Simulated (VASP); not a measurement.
# Si4N5 (a cell with a defect) in VASP: a series of runs

Runs on Si4N5 (a cell with a defect). Level: PBE. Tasks: single point.

All numbers are computed with VASP 6.6.1; they aren't measurements. Logs are shortened: lines on timing, memory, paths and dates and some standing lists are left out, and cuts for length are marked.

### Step 1. The cell of the first run

The cell holds a defect, 27 atoms: a = 7.664 Å, b = 7.664 Å, c = 5.853 Å, α = 90.00°, β = 90.00°, γ = 120.00°.

### Step 2. Single point, PBE, collinear spin

File INCAR:

```
SYSTEM = Si4N5
ALGO = Normal
EDIFF = 1E-6
ENCUT = 520
GGA = PE
GGA_COMPAT = .False.
ISIF = 2
ISMEAR = -1
ISPIN = 2
LASPH = .True.
LCHARG = .False.
LORBIT = 11
LREAL = .False.
LWAVE = .False.
MAGMOM = 0 0 0 0.01 0 0 0.09 0.03 0.01 0 0 0 0.01 0 0 0.04 0 0.01 0 0.05 0.01 0.03 0.04 0 0.02 0 0
NBANDS = 84
NELM = 200
NUPDOWN = 1.0
PREC = Accurate
SIGMA = 0.01
```

File KPOINTS:

```
k-points
0
Gamma
  1 1 1
  0 0 0
```

File POSCAR:

```
Si4N5
1.0
    7.6639217100      0.0000000000      0.0000000000
   -3.8319608600      6.6371509000      0.0000000000
    0.0000000000      0.0000000000      5.8525451500
Si N
12 15
Direct
    0.2254493105      0.8220488101      0.3703463954
    0.4128756577      0.2179176008      0.1324340061
    0.8223880040      0.5965124282      0.1218651000
    0.1802558088      0.4103367606      0.3920443057
    0.5948556097      0.7746506110      0.3761261030
    0.7775569752      0.1769339010      0.1277734696
    0.2240307313      0.8195002768      0.8671722934
    0.4000719800      0.2292445995      0.5995509492
    0.8207229730      0.5962228462      0.6219070348
    0.1792404138      0.4019319494      0.8828986138
    0.5917180768      0.7706900260      0.8754375863
    0.7668349717      0.1785143984      0.6282319753
    0.3344460301      0.6700992741      0.3776020421
    0.6752298338      0.3355200196      0.1187913945
    0.9629692011      0.6704759417      0.3716630875
    0.2934212604      0.9569702566      0.1187520954
    0.6661160371      0.7032000734      0.1263916776
    0.0412072595      0.3233159879      0.1372558399
    0.7042481617      0.0368179063      0.3778246803
    0.3304766184      0.6642152735      0.8733924932
    0.6626215391      0.3364618394      0.6173360320
    0.9620223843      0.6713362506      0.8714868265
    0.2889851760      0.9641611433      0.6169341556
    0.6685111359      0.7065111327      0.6245361473
    0.3337111591      0.2951499867      0.8769294159
    0.0282932839      0.3341115839      0.6359803991
    0.7026296937      0.0343474186      0.8773992970
```

Potentials or basis: VASP PAW PBE potentials, release 64 (Si, N).

Command:

```sh
cat potpaw_PBE.64/Si/POTCAR potpaw_PBE.64/N/POTCAR > POTCAR
mpirun -np 1 vasp_gam > vasp.out
```

OUTCAR:

```text
SYSTEM = Si4N5
   EDIFF = 1E-6
   ENCUT = 520
   GGA = PE
   ISIF = 2
   ISMEAR = -1
   ISPIN = 2
   LASPH = .True.
   LORBIT = 11
   LREAL = .False.
   NELM = 200
   NUPDOWN = 1.0
   PREC = Accurate

 ion  position               nearest neighbor table
   1  0.225  0.822  0.370-  16 1.72  23 1.73  13 1.74  15 1.75   7 2.91   7 2.94   2 2.97   4 3.00
                             8 3.03   5 3.03   3 3.05   9 3.07
   2  0.413  0.218  0.132-  16 1.74  14 1.75  25 1.82   8 2.74   6 2.96   1 2.97   3 3.03   7 3.07
                             8 3.12  10 3.14
   3  0.822  0.597  0.122-  22 1.73  15 1.73  14 1.74  17 1.76   9 2.93   9 2.93   2 3.03   1 3.05
                            11 3.06   6 3.06   7 3.06   5 3.08
   4  0.180  0.410  0.392-  13 1.74  26 1.75  18 1.76  10 2.87   8 2.93  10 2.98   1 3.00   5 3.00
                            12 3.08   6 3.10
   5  0.595  0.775  0.376-  24 1.73  13 1.74  17 1.74  19 1.75  11 2.92  11 2.93   4 3.00   1 3.03
                             6 3.04   9 3.05  12 3.07   3 3.08
   6  0.778  0.177  0.128-  19 1.73  27 1.74  14 1.75  18 1.75  12 2.92  12 2.93   2 2.96  10 3.03
                             5 3.04   3 3.06  11 3.08   4 3.10
   7  0.224  0.820  0.867-  16 1.73  22 1.74  20 1.75  23 1.75   1 2.91   1 2.94  11 3.02   9 3.04
                            10 3.04   3 3.06   2 3.07   8 3.15
   8  0.400  0.229  0.600-  21 1.76  23 1.77  25 1.85   2 2.74   4 2.93   1 3.03  12 3.03   9 3.04
                            10 3.10   2 3.12   7 3.15
   9  0.821  0.596  0.622-  22 1.74  21 1.74  15 1.74  24 1.75   3 2.93   3 2.93  12 3.02   7 3.04
[... 8 lines left out ...]
  14  0.675  0.336  0.119-   3 1.74   6 1.75   2 1.75
  15  0.963  0.670  0.372-   3 1.73   9 1.74   1 1.75
  16  0.293  0.957  0.119-   1 1.72   7 1.73   2 1.74
  17  0.666  0.703  0.126-   5 1.74  11 1.74   3 1.76
  18  0.041  0.323  0.137-  10 1.75   6 1.75   4 1.76
  19  0.704  0.037  0.378-   6 1.73  12 1.74   5 1.75
  20  0.330  0.664  0.873-  11 1.74   7 1.75  10 1.75
  21  0.663  0.336  0.617-   9 1.74  12 1.75   8 1.76
  22  0.962  0.671  0.871-   3 1.73   9 1.74   7 1.74
  23  0.289  0.964  0.617-   1 1.73   7 1.75   8 1.77
  24  0.669  0.707  0.625-   5 1.73  11 1.74   9 1.75
  25  0.334  0.295  0.877-  10 1.74   2 1.82   8 1.85
  26  0.028  0.334  0.636-  12 1.75   4 1.75  10 1.76
  27  0.703  0.034  0.877-   6 1.74  12 1.75  11 1.76

  LATTYP: Found a hexagonal cell.
 ALAT       =     7.6639217100
 C/A-ratio  =     0.7636488695

  Lattice vectors:

 A1 = (   7.6639217100,   0.0000000000,   0.0000000000)
 A2 = (  -3.8319608600,   6.6371509000,   0.0000000000)
 A3 = (   0.0000000000,   0.0000000000,   5.8525451500)

Analysis of symmetry for initial positions (statically):
=====================================================================
 Subroutine PRICEL returns:
 Original cell was already a primitive cell.

 Routine SETGRP: Setting up the symmetry group for a
 hexagonal supercell.

 Subroutine GETGRP returns: Found  1 space group operations
 (whereof  1 operations were pure point group operations)
 out of a pool of 24 trial point group operations.

The static configuration has the point symmetry C_1 .

Analysis of symmetry for dynamics (positions and initial velocities):
=====================================================================
 Subroutine PRICEL returns:
 Original cell was already a primitive cell.

 Routine SETGRP: Setting up the symmetry group for a
 hexagonal supercell.

 Subroutine GETGRP returns: Found  1 space group operations
 (whereof  1 operations were pure point group operations)
 out of a pool of 24 trial point group operations.

The dynamic configuration has the point symmetry C_1 .

Analysis of structural, dynamic, and magnetic symmetry:
=====================================================================
 Subroutine PRICEL returns:
 Original cell was already a primitive cell.

 Routine SETGRP: Setting up the symmetry group for a
 hexagonal supercell.

 Subroutine GETGRP returns: Found  1 space group operations
 (whereof  1 operations were pure point group operations)
 out of a pool of 24 trial point group operations.

The overall configuration has the point symmetry C_1 .

 Subroutine INISYM returns: Found  1 space group operations
 (whereof  1 operations are pure point group operations),
 and found     1 'primitive' translations

----------------------------------------------------------------------------------------

                                     Primitive cell

  volume of cell :     297.6991

  direct lattice vectors                    reciprocal lattice vectors
     7.663921710  0.000000000  0.000000000     0.130481500  0.075333529  0.000000000
[... 82 lines left out ...]

  Shift w.r.t. Gamma in fractional coordinates (k-lattice)
     0.000000000  0.000000000  0.000000000

 Subroutine IBZKPT returns following result:
 ===========================================

 Found      1 irreducible k-points:

 Following reciprocal coordinates:
            Coordinates               Weight
  0.000000  0.000000  0.000000      1.000000
   k-points           NKPTS =      1   k-points in BZ     NKDIM =      1   number of bands    NBANDS=     84
   number of dos      NEDOS =    301   number of ions     NIONS =     27
   total plane-waves  NPLWV = 172800
   dimension x,y,z NGX =    60 NGY =   60 NGZ =   48
   dimension x,y,z NGXF=   120 NGYF=  120 NGZF=   96
   ions per type =              12  15
   NGX,Y,Z   is equivalent  to a cutoff of  13.02, 13.02, 13.63 a.u.
   NGXF,Y,Z  is equivalent  to a cutoff of  26.03, 26.03, 27.27 a.u.
 SYSTEM =  Si4N5
   PREC   = accura    normal or accurate (medium, high low for compatibility)
   ISTART =      0    job   : 0-new  1-cont  2-samecut
   ICHARG =      2    charge: 1-file 2-atom 10-const
   ISPIN  =      2    spin polarized calculation?
   LNONCOLLINEAR =      F non collinear calculations
   LSORBIT =      F    spin-orbit coupling
   LASPH  =      T    aspherical Exc in radial PAW
   ENCUT  =  520.0 eV  38.22 Ry    6.18 a.u.  14.25 14.25 10.88*2*pi/ulx,y,z
   NELM   =    200;   NELMIN=  2; NELMDL= -5     # of ELM steps
   EDIFF  = 0.1E-05   stopping-criterion for ELM
   LREAL  =      F    real-space projection
   EDIFFG = 0.1E-04   stopping-criterion for IOM
   NSW    =      0    number of steps for IOM
   IBRION =     -1    ionic relax: 0-MD 1-quasi-New 2-CG
   NFREE  =      0    steps in history (QN), initial steepest desc. (CG)
   ISIF   =      2    stress and relaxation
   ISYM   =      2    0-nonsym 1-usesym 2-fastsym
   POTIM  = 0.5000    time-step for ionic-motion
   TEBEG  =    0.0;   TEEND  =   0.0 temperature during run
   PSTRESS=    0.0 pullay stress
   NELECT =     123.0000    total number of electrons
   NUPDOWN=       1.0000    fix difference up-down
   EMIN   =  10.00;   EMAX   =-10.00  energy-range for DOS
   EFERMI =   0.00;   METHOD = LEGACY
   ISMEAR =    -1;   SIGMA  =   0.01  broadening in eV -4-tet -1-fermi 0-gaus
   EFERMI_NEDOS =   21; number of points for ismear=-14 and -15
   IALGO  =     38    algorithm
   IMIX   =      4    mixing-type and parameters
     AMIX     =   0.40;   BMIX     =  1.00
     AMIX_MAG =   1.60;   BMIX_MAG =  1.00
  volume/ion in A,a.u.               =      11.03        74.41
  Fermi-wavevector in a.u.,A,eV,Ry     =   1.219319  2.304179 20.228311  1.486739
  Thomas-Fermi vector in A             =   2.354575
   LORBIT       =     11    0 simple, 1 ext, 2 COOP (PROOUT), +10 PAW based schemes
   GGA     = PE    functional components
   LHFCALC =     F    Hartree Fock is set to
   AEXX    =    0.0000 exact exchange contribution
   IVDW    =     0    specifies the selected vdW correction
   LEPSILON=     F    determine dielectric tensor
   LRPA    =     F    only Hartree local field effects (RPA)
 spin polarized calculation
  energy-cutoff  :      520.00
  volume of cell :      297.70
 maximum number of plane-waves:      3992
 NGX is ok and might be reduce to    60

 number of electron     123.0000000 magnetization       1.0000417

 Free energy of the ion-electron system (eV)
  ---------------------------------------------------
  ext. energy  EPLUGINS =         0.00000000
  ---------------------------------------------------
  free energy    TOTEN  =      -212.18979014 eV

  energy without entropy =     -212.18979014  energy(sigma->0) =     -212.18979014

 E-fermi :   6.5559     XC(G=0): -10.5718

 val. band max:        8.1500653525   @ k =   0.0000   0.0000   0.0000
 cond. band min:       9.1068906057   @ k =   0.0000   0.0000   0.0000
 fundamental gap:      0.9568252532
 Fermi energy:         8.3900799506

 spin component 1

 k-point     1 :       0.0000    0.0000    0.0000
  band No.  band energies     occupation
      1     -11.5739      1.00000
      2     -10.3188      1.00000
      3     -10.0607      1.00000
      4      -9.6168      1.00000
      5      -9.4693      1.00000
      6      -9.2543      1.00000
[... 65 lines left out ...]
     72      11.5080      0.00000
     73      11.7516      0.00000
 Fermi energy:         6.5559363310

 spin component 2

 k-point     1 :       0.0000    0.0000    0.0000
  band No.  band energies     occupation
      1     -11.5510      1.00000
      2     -10.2972      1.00000
      3     -10.0359      1.00000
      4      -9.5879      1.00000
      5      -9.4377      1.00000
      6      -9.2263      1.00000
[... 65 lines left out ...]
     72      11.5662      0.00000
     73      11.8815      0.00000
 [bands above 73 left out]

------------------------ aborting loop because EDIFF is reached ----------------------------------------

  FORCE on cell =-STRESS in cart. coord.  units (eV):
  Direction    XX          YY          ZZ          XY          YZ          ZX
  --------------------------------------------------------------------------------------
  -------------------------------------------------------------------------------------
  Total       -5.7921816     -2.8811784      9.7147506      0.4294053      1.6966957     -3.1896225
  in kB      -31.1727582    -15.5061227     52.2835075      2.3110025      9.1313924    -17.1661279
  external PRESSURE =       1.8682089 kB  Pullay stress =       0.0000000 kB

 VOLUME and BASIS-vectors are now :
 -----------------------------------------------------------------------------
  energy-cutoff  :      520.00
  volume of cell :      297.70
      direct lattice vectors                 reciprocal lattice vectors
     7.663921710  0.000000000  0.000000000     0.130481500  0.075333529  0.000000000
    -3.831960860  6.637150900  0.000000000     0.000000000  0.150667058  0.000000000
     0.000000000  0.000000000  5.852545150     0.000000000  0.000000000  0.170865833

 POSITION                                       TOTAL-FORCE (eV/Angst)
 -----------------------------------------------------------------------------------
     -1.42223      5.45606      2.16747         0.000705     -0.012179     -0.005395
      2.32919      1.44635      0.77508         0.017400     -0.011958     -0.029931
      4.01691      3.95914      0.71322         0.007266      0.002048      0.001971
     -0.19093      2.72347      2.29446        -0.036098      0.003687     -0.003192
      1.59050      5.14147      2.20129        -0.000792      0.009575      0.001757
      5.28113      1.17434      0.74780         0.002770     -0.003671      0.000547
[... 19 lines left out ...]
     -1.06346      2.21755      3.72210         0.004524     -0.002715      0.007233
      5.25328      0.22797      5.13502         0.001362      0.001393      0.001578
 -----------------------------------------------------------------------------------
    total drift:                                0.000389     -0.000057      0.000475

  FREE ENERGIE OF THE ION-ELECTRON SYSTEM (eV)
  ---------------------------------------------------
  free  energy   TOTEN  =      -212.1897901441 eV

  energy  without entropy=     -212.1897901441  energy(sigma->0) =     -212.18979014

 total charge

# of ion       s       p       d       tot
------------------------------------------
    1        0.667   0.979   0.000   1.646
    2        0.704   0.886   0.000   1.590
    3        0.663   0.965   0.000   1.628
    4        0.697   0.915   0.000   1.612
    5        0.664   0.966   0.000   1.630
    6        0.663   0.961   0.000   1.625
[... 19 lines left out ...]
   26        1.211   2.719   0.000   3.930
   27        1.202   2.739   0.000   3.941
--------------------------------------------------
tot         26.225  52.215   0.000  78.440

 magnetization (x)

# of ion       s       p       d       tot
------------------------------------------
    1        0.007   0.002   0.000   0.009
    2        0.020   0.072   0.000   0.092
    3        0.000   0.002   0.000   0.002
    4        0.050   0.090   0.000   0.141
    5        0.001  -0.000   0.000   0.000
    6       -0.000  -0.000   0.000  -0.000
[... 19 lines left out ...]
   26        0.006   0.029   0.000   0.035
   27        0.000  -0.000   0.000   0.000
--------------------------------------------------
tot          0.125   0.344   0.000   0.469
```

Run time: 2.6 min. Hardware: 1 thread of Intel Xeon 8481C, shared host; peak memory 0.51 GiB.

What came out:

```
Free energy                                           : -212.1898 eV
Pressure                                              : 0.2 GPa
Largest force                                         : 0.037 eV/Å
Net moment                                            : 1.00 μB per cell
Site moments                                          : Si +0.01, +0.09, +0.00, +0.14, -0.00, +0.02 (each value once); N +0.02, +0.04, -0.00, +0.03, +0.01, +0.00 (each value once) μB
Valence electrons inside the program's atomic spheres : Si 1.65, 1.59, 1.63, 1.61, 1.62, 1.53 (each value once); N 3.96, 3.95, 3.94, 3.92, 3.93, 3.84 (each value once)
```

Forces on the atoms (eV/Å):
```
Si   0.001 -0.012 -0.005
Si   0.017 -0.012 -0.030
Si   0.007  0.002  0.002
Si  -0.036  0.004 -0.003
Si  -0.001  0.010  0.002
Si   0.003 -0.004  0.001
Si  -0.006  0.007  0.006
Si   0.018 -0.015  0.019
Si   0.006  0.003 -0.003
Si  -0.005 -0.002 -0.003
Si   0.002  0.006 -0.001
Si   0.006 -0.002 -0.003
N    0.004  0.005  0.000
N    0.001  0.004  0.005
N    0.000  0.000  0.000
N   -0.003 -0.006  0.008
N    0.001  0.001 -0.001
N   -0.002  0.001  0.001
N   -0.002 -0.001  0.001
N   -0.008  0.004 -0.001
N    0.006  0.006 -0.001
N   -0.002  0.002 -0.001
N   -0.001 -0.005 -0.006
N    0.001 -0.003 -0.001
N   -0.013  0.008  0.006
N    0.005 -0.003  0.007
N    0.001  0.001  0.002
```

Caveat: the k points lie up to 1.07 Å⁻¹ apart, too coarse for converged energies, forces and pressures; the total moment is fixed, so each spin has its own Fermi level and the state may be an excited one.

[end of part 1 of 2]
